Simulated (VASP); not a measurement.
# PdF (zincblende type) (F-43m) in VASP: a series of runs

PdF (zincblende type) is run at these levels: LDA; tasks: single point.

Everything below comes from runs of VASP 6.6.1. Logs are shortened: lines on timing, memory, paths and dates and some standing lists are left out, and cuts for length are marked.

## Step 1: The cell of the first run

The structure is cubic, space group F-43m (No. 216). Conventional cell: a = 4.584 Å, b = 4.584 Å, c = 4.584 Å, α = 90.00°, β = 90.00°, γ = 90.00°. Pd (site symmetry -43m) has 4 F at 1.98 Å within 2.6 Å. F (site symmetry -43m) has 4 Pd at 1.98 Å within 2.6 Å.

## Step 2: Single point, LDA

The input, INCAR:

```
ALGO = Normal
EDIFF = 1E-6
ENCUT = 600
GGA_COMPAT = False
ISIF = 2
ISMEAR = -1
LASPH = True
LCHARG = False
LREAL = False
LWAVE = False
NBANDS = 16
NELM = 120
PREC = Accurate
SIGMA = 0.05
```

The input, KPOINTS:

```
k-points
0
Gamma
  16 16 16
```

The input, POSCAR:

```
PdF
1.0
    0.0000000000      2.2918551520      2.2918551520
    2.2918551520      0.0000000000      2.2918551520
    2.2918551520      2.2918551520      0.0000000000
Pd F
1 1
Direct
    0.0000000000      0.0000000000      0.0000000000
    0.2500000000      0.2500000000      0.2500000000
```

Potentials or basis: VASP PAW LDA potentials, release 64 (Pd, F).

Launch:

```console
$ cat potpaw_LDA.64/Pd/POTCAR potpaw_LDA.64/F/POTCAR > POTCAR
$ mpirun -np 1 vasp_std > vasp.out
```

OUTCAR:

```text
EDIFF = 1E-6
   ENCUT = 600
   ISIF = 2
   ISMEAR = -1
   LASPH = True
   LREAL = False
   NELM = 120
   PREC = Accurate

 ion  position               nearest neighbor table
   1  0.000  0.000  0.000-   2 1.98   2 1.98   2 1.98   2 1.98
   2  0.250  0.250  0.250-   1 1.98   1 1.98   1 1.98   1 1.98

  LATTYP: Found a face centered cubic cell.
 ALAT       =     4.5837103040

  Lattice vectors:

 A1 = (   0.0000000000,   2.2918551520,   2.2918551520)
 A2 = (   2.2918551520,   0.0000000000,   2.2918551520)
 A3 = (   2.2918551520,   2.2918551520,   0.0000000000)

Analysis of symmetry for initial positions (statically):
=====================================================================
 Subroutine PRICEL returns:
 Original cell was already a primitive cell.

 Routine SETGRP: Setting up the symmetry group for a
 face centered cubic supercell.

 Subroutine GETGRP returns: Found 24 space group operations
 (whereof 24 operations were pure point group operations)
 out of a pool of 48 trial point group operations.

The static configuration has the point symmetry T_d .

Analysis of symmetry for dynamics (positions and initial velocities):
=====================================================================
 Subroutine PRICEL returns:
 Original cell was already a primitive cell.

 Routine SETGRP: Setting up the symmetry group for a
 face centered cubic supercell.

 Subroutine GETGRP returns: Found 24 space group operations
 (whereof 24 operations were pure point group operations)
 out of a pool of 48 trial point group operations.

The dynamic configuration has the point symmetry T_d .

 Subroutine INISYM returns: Found 24 space group operations
 (whereof 24 operations are pure point group operations),
 and found     1 'primitive' translations

----------------------------------------------------------------------------------------

                                     Primitive cell

  volume of cell :      24.0764

  direct lattice vectors                    reciprocal lattice vectors
     0.000000000  2.291855152  2.291855152    -0.218163875  0.218163875  0.218163875
     2.291855152  0.000000000  2.291855152     0.218163875 -0.218163875  0.218163875
     2.291855152  2.291855152  0.000000000     0.218163875  0.218163875 -0.218163875

  length of vectors
     3.241172639  3.241172639  3.241172639     0.377870915  0.377870915  0.377870915

  position of ions in fractional coordinates (direct lattice)
     0.000000000  0.000000000  0.000000000
     0.250000000  0.250000000  0.250000000

  ion indices of the primitive-cell ions
   primitive index   ion index
                 1           1
                 2           2

----------------------------------------------------------------------------------------

 KPOINTS: k-points

Automatic generation of k-mesh.
 Grid dimensions read from file:
 generate k-points for:   16   16   16

 Generating k-lattice:

  Cartesian coordinates                     Fractional coordinates (reciprocal lattice)
    -0.013635242  0.013635242  0.013635242     0.062500000  0.000000000  0.000000000
     0.013635242 -0.013635242  0.013635242     0.000000000  0.062500000  0.000000000
     0.013635242  0.013635242 -0.013635242     0.000000000  0.000000000  0.062500000

  Length of vectors
     0.023616932  0.023616932  0.023616932

  Shift w.r.t. Gamma in fractional coordinates (k-lattice)
     0.000000000  0.000000000  0.000000000

 Subroutine IBZKPT returns following result:
 ===========================================

 Found    145 irreducible k-points:

 Following reciprocal coordinates:
            Coordinates               Weight
  0.000000  0.000000  0.000000      1.000000
  0.062500  0.000000  0.000000      8.000000
  0.125000  0.000000  0.000000      8.000000
  0.187500  0.000000  0.000000      8.000000
  0.250000  0.000000  0.000000      8.000000
  0.312500  0.000000  0.000000      8.000000
[... 16 lines left out ...]
 -0.125000  0.062500  0.000000     24.000000
 -0.062500  0.062500  0.000000     12.000000
 [... further k-points ...]
   k-points           NKPTS =    145   k-points in BZ     NKDIM =    145   number of bands    NBANDS=     16
   number of dos      NEDOS =    301   number of ions     NIONS =      2
   total plane-waves  NPLWV =  21952
   dimension x,y,z NGX =    28 NGY =   28 NGZ =   28
   dimension x,y,z NGXF=    56 NGYF=   56 NGZF=   56
   ions per type =               1   1
   NGX,Y,Z   is equivalent  to a cutoff of  14.36, 14.36, 14.36 a.u.
   NGXF,Y,Z  is equivalent  to a cutoff of  28.72, 28.72, 28.72 a.u.
 SYSTEM =  unknown system
   PREC   = accura    normal or accurate (medium, high low for compatibility)
   ISTART =      0    job   : 0-new  1-cont  2-samecut
   ICHARG =      2    charge: 1-file 2-atom 10-const
   ISPIN  =      1    spin polarized calculation?
   LNONCOLLINEAR =      F non collinear calculations
   LSORBIT =      F    spin-orbit coupling
   LASPH  =      T    aspherical Exc in radial PAW
   ENCUT  =  600.0 eV  44.10 Ry    6.64 a.u.   6.47  6.47  6.47*2*pi/ulx,y,z
   NELM   =    120;   NELMIN=  2; NELMDL= -5     # of ELM steps
   EDIFF  = 0.1E-05   stopping-criterion for ELM
   LREAL  =      F    real-space projection
   EDIFFG = 0.1E-04   stopping-criterion for IOM
   NSW    =      0    number of steps for IOM
   IBRION =     -1    ionic relax: 0-MD 1-quasi-New 2-CG
   NFREE  =      0    steps in history (QN), initial steepest desc. (CG)
   ISIF   =      2    stress and relaxation
   ISYM   =      2    0-nonsym 1-usesym 2-fastsym
   POTIM  = 0.5000    time-step for ionic-motion
   TEBEG  =    0.0;   TEEND  =   0.0 temperature during run
   PSTRESS=    0.0 pullay stress
   NELECT =      17.0000    total number of electrons
   NUPDOWN=      -1.0000    fix difference up-down
   EMIN   =  10.00;   EMAX   =-10.00  energy-range for DOS
   EFERMI =   0.00;   METHOD = LEGACY
   ISMEAR =    -1;   SIGMA  =   0.05  broadening in eV -4-tet -1-fermi 0-gaus
   EFERMI_NEDOS =   21; number of points for ismear=-14 and -15
   IALGO  =     38    algorithm
   IMIX   =      4    mixing-type and parameters
     AMIX     =   0.40;   BMIX     =  1.00
     AMIX_MAG =   1.60;   BMIX_MAG =  1.00
  volume/ion in A,a.u.               =      12.04        81.24
  Fermi-wavevector in a.u.,A,eV,Ry     =   1.457787  2.754817 28.914312  2.125142
  Thomas-Fermi vector in A             =   2.574547
   LORBIT       =      0    0 simple, 1 ext, 2 COOP (PROOUT), +10 PAW based schemes
   GGA     = CA    functional components
   LHFCALC =     F    Hartree Fock is set to
   AEXX    =    0.0000 exact exchange contribution
   IVDW    =     0    specifies the selected vdW correction
   LEPSILON=     F    determine dielectric tensor
   LRPA    =     F    only Hartree local field effects (RPA)
 non-spin polarized calculation
  energy-cutoff  :      600.00
  volume of cell :       24.08
 maximum number of plane-waves:       825
 NGX is ok and might be reduce to    28

 number of electron      17.0000003 magnetization

 Free energy of the ion-electron system (eV)
  ---------------------------------------------------
  ext. energy  EPLUGINS =         0.00000000
  ---------------------------------------------------
  free energy    TOTEN  =        -7.83864569 eV

  energy without entropy =       -7.81014587  energy(sigma->0) =       -7.82439578

 E-fermi :   7.3237     XC(G=0): -12.4160

 val. band max:        7.3112920920   @ k =   0.3750   0.1875   0.0000
 cond. band min:       7.3241280667   @ k =  -0.3750   0.1250   0.0000
 fundamental gap:      0.0128359748
 Fermi energy:         7.3237485813

 k-point     1 :       0.0000    0.0000    0.0000
  band No.  band energies     occupation
      1     -18.8079      2.00000
      2      -1.6810      2.00000
      3      -1.6810      2.00000
      4      -1.6810      2.00000
      5       5.2475      2.00000
      6       5.2475      2.00000
[... 8 lines left out ...]
     15      28.4781      0.00000
     16      28.4781      0.00000

 k-point     2 :       0.0625    0.0000    0.0000
  band No.  band energies     occupation
      1     -18.7984      2.00000
      2      -1.7029      2.00000
      3      -1.6654      2.00000
      4      -1.6654      2.00000
      5       5.2312      2.00000
      6       5.2312      2.00000
[... 8 lines left out ...]
     15      28.3287      0.00000
     16      28.3287      0.00000

 k-point     3 :       0.1250    0.0000    0.0000
  band No.  band energies     occupation
      1     -18.7714      2.00000
      2      -1.7530      2.00000
      3      -1.6213      2.00000
      4      -1.6213      2.00000
      5       5.1939      2.00000
      6       5.1939      2.00000
[... 8 lines left out ...]
     15      27.9855      0.00000
     16      27.9855      0.00000

 k-point     4 :       0.1875    0.0000    0.0000
  band No.  band energies     occupation
      1     -18.7315      2.00000
      2      -1.7964      2.00000
      3      -1.5572      2.00000
      4      -1.5572      2.00000
      5       5.1630      2.00000
      6       5.1630      2.00000
[... 8 lines left out ...]
     15      27.6641      0.00000
     16      27.6641      0.00000
[... 324 lines left out ...]
 k-point    22 :      -0.1875    0.0625    0.0000
  band No.  band energies     occupation
      1     -18.7098      2.00000
      2      -1.8141      2.00000
      3      -1.5346      2.00000
      4      -1.5020      2.00000
      5       5.0453      2.00000
      6       5.2555      2.00000
[... 8 lines left out ...]
     15      26.6668      0.00000
     16      28.5231      0.00000

 k-point    23 :      -0.1250    0.0625    0.0000
  band No.  band energies     occupation
      1     -18.7518      2.00000
      2      -1.7882      2.00000
      3      -1.6001      2.00000
      4      -1.5695      2.00000
      5       5.0912      2.00000
      6       5.2498      2.00000
[... 8 lines left out ...]
     15      27.0489      0.00000
     16      28.7470      0.00000

 k-point    24 :      -0.0625    0.0625    0.0000
  band No.  band energies     occupation
      1     -18.7830      2.00000
      2      -1.7399      2.00000
      3      -1.6466      2.00000
      4      -1.6275      2.00000
      5       5.1635      2.00000
      6       5.2507      2.00000
[... 8 lines left out ...]
     15      27.6830      0.00000
     16      28.7742      0.00000

 [... further k-points ...]

------------------------ aborting loop because EDIFF is reached ----------------------------------------

  FORCE on cell =-STRESS in cart. coord.  units (eV):
  Direction    XX          YY          ZZ          XY          YZ          ZX
  --------------------------------------------------------------------------------------
  -------------------------------------------------------------------------------------
  Total        7.0088849      7.0088849      7.0088849      0.0000000      0.0000000      0.0000000
  in kB      466.4101741    466.4101741    466.4101741      0.0000000      0.0000000      0.0000000
  external PRESSURE =     466.4101741 kB  Pullay stress =       0.0000000 kB

 VOLUME and BASIS-vectors are now :
 -----------------------------------------------------------------------------
  energy-cutoff  :      600.00
  volume of cell :       24.08
      direct lattice vectors                 reciprocal lattice vectors
     0.000000000  2.291855152  2.291855152    -0.218163875  0.218163875  0.218163875
     2.291855152  0.000000000  2.291855152     0.218163875 -0.218163875  0.218163875
     2.291855152  2.291855152  0.000000000     0.218163875  0.218163875 -0.218163875

 POSITION                                       TOTAL-FORCE (eV/Angst)
 -----------------------------------------------------------------------------------
      0.00000      0.00000      0.00000         0.000000      0.000000      0.000000
      1.14593      1.14593      1.14593        -0.000000     -0.000000     -0.000000
 -----------------------------------------------------------------------------------
    total drift:                                0.000000      0.000000      0.000000

  FREE ENERGIE OF THE ION-ELECTRON SYSTEM (eV)
  ---------------------------------------------------
  free  energy   TOTEN  =        -7.8386456879 eV

  energy  without entropy=       -7.8101458655  energy(sigma->0) =       -7.82439578
```

Run time: 67 s. Hardware: 1 thread of Intel Xeon 8481C, shared host; peak memory 0.19 GiB.

Results:

| Item | Value |
| --- | --- |
| Free energy | -7.8386 eV |
| Pressure | 46.6 GPa |
| Band gap on the k mesh | zero (an odd number of electrons rules out a gap without spin polarisation) |

Caveat: the cell stands under pressure; an odd number of electrons without spin polarisation forces a metal; a magnetic or distorted state may lie lower.

(Part 1 of 2 ends here.)
